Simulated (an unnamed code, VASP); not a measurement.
# SiC: VASP beside the unnamed code

File POSCAR:

```
SiC
1.0
   -1.5387796673     -2.6652445653      0.0000000000
    1.5387796672     -2.6652445654      0.0000000000
    0.0000000000     -1.7766520273     10.0767691650
Si C
4 4
Direct
    0.1353405948      0.1353405948      0.5940376193
    0.6353239282      0.6353239282      0.0940376193
   -0.1146862575     -0.1146862575      0.3440931819
   -0.2813362575     -0.2813362575      0.8440931819
    0.1980121987      0.1980121987      0.4060040042
    0.3646955321      0.3646955321      0.9060040042
    0.9477838240     -0.0522161760      0.1566641945
    0.7811338240     -0.2188661760      0.6566641945
```

Contents of INCAR.step1:

```
SYSTEM = SiC
ALGO = Normal ; EDIFF = 1E-4
ENCUT = 520 ; GGA = PE
ISMEAR = 0 ; LASPH = .TRUE.
LCHARG = .FALSE. ; LREAL = .FALSE.
LWAVE = .TRUE. ; NBANDS = 26
NELM = 60 ; PREC = Accurate
SIGMA = 0.05
```

Contents of INCAR.step2:

```
SYSTEM = SiC
ALGO = Normal ; EDIFF = 1E-6
ENCUT = 520 ; ISIF = 2
ISMEAR = 0 ; ISTART = 1
LASPH = .TRUE. ; LCHARG = .TRUE.
LELF = .TRUE. ; LMIXTAU = .TRUE.
LREAL = .FALSE. ; LVHAR = .TRUE.
LWAVE = .FALSE. ; METAGGA = R2SCAN
NBANDS = 26 ; NELM = 60
PREC = Accurate ; SIGMA = 0.05
```

Contents of KPOINTS:

```
k-points
0
G
  8 8 3
  0 0 0
```

Input for the unnamed code:

```yaml
crystal:
  lattice:
    - [-1.5387796673, -2.6652445653, 0.0]
    - [1.5387796672, -2.6652445654, 0.0]
    - [0.0, -1.7766520273, 10.076769165]
  atoms:
    - { symbol: Si, position: [0.1353405948, 0.1353405948, 0.5940376193] }
    - { symbol: Si, position: [0.6353239282, 0.6353239282, 0.0940376193] }
    - { symbol: Si, position: [-0.1146862575, -0.1146862575, 0.3440931819] }
    - { symbol: Si, position: [-0.2813362575, -0.2813362575, 0.8440931819] }
    - { symbol: C, position: [0.1980121987, 0.1980121987, 0.4060040042] }
    - { symbol: C, position: [0.3646955321, 0.3646955321, 0.9060040042] }
    - { symbol: C, position: [0.947783824, -0.052216176, 0.1566641945] }
    - { symbol: C, position: [0.781133824, -0.218866176, 0.6566641945] }
basis:
  ecutwfc: 500
kpoints:
  mp_grid: { grid: [8, 8, 3] }
hamiltonian:
  xc: r2scan
scf:
  occupations: { method: gaussian, width: 0.05 }
output:
  forces: true
  stress: true
  eigenvalues: true
```

Alike in both runs: task single point; functional r2SCAN; k mesh 8 × 8 × 3; occupations gaussian, width 0.05 eV; no spin polarisation.

```csv
,VASP,unnamed code
version,VASP 6.6.1,unnamed code
potentials or method,"VASP PAW PBE potentials, release 64 (Si, C)","scalar-relativistic, plane waves, PAW"
plane-wave cutoff (eV),520,500
valence electrons in the cell,32,32
```

```tsv
	VASP	unnamed code	unnamed code less VASP
gap on the k mesh at the Fermi level (eV)	0.62	0.62	+0.004
least direct gap on the mesh (eV)	1.59	1.59	+0.006
pressure (GPa)	-2.6	-2.4	+0.13
traceless stress, the component that is largest in VASP (GPa)	6.00	6.06	+0.059
rms of the force components (eV/Å)	0.116	0.118	+0.0018
```

VASP's potentials were made for PBE, not for r2SCAN. Atom by atom the forces differ by 0.006 eV/Å (rms over components).

How long it took:

|  | VASP | unnamed code |
| --- | --- | --- |
| wall time | not given | 4.8 s |
| run on | 1 core | 2 threads |
| processor | Intel Xeon Platinum 8259CL (Skylake/Cascade Lake) | AMD EPYC 9R45 (Zen 5) |
| launch command | `mpirun -np 1 vasp_std > vasp.out` | `dft run input.yaml --threads 2 --pin off --max-ram 5120MiB --backend cpu --events-out ev --progress --plain --runs-dir out` |

Each run was timed once on a shared host, so it is rough. A run may also have computed things that aren't shown. The unnamed code was a development build. These times show the scale of the cost.
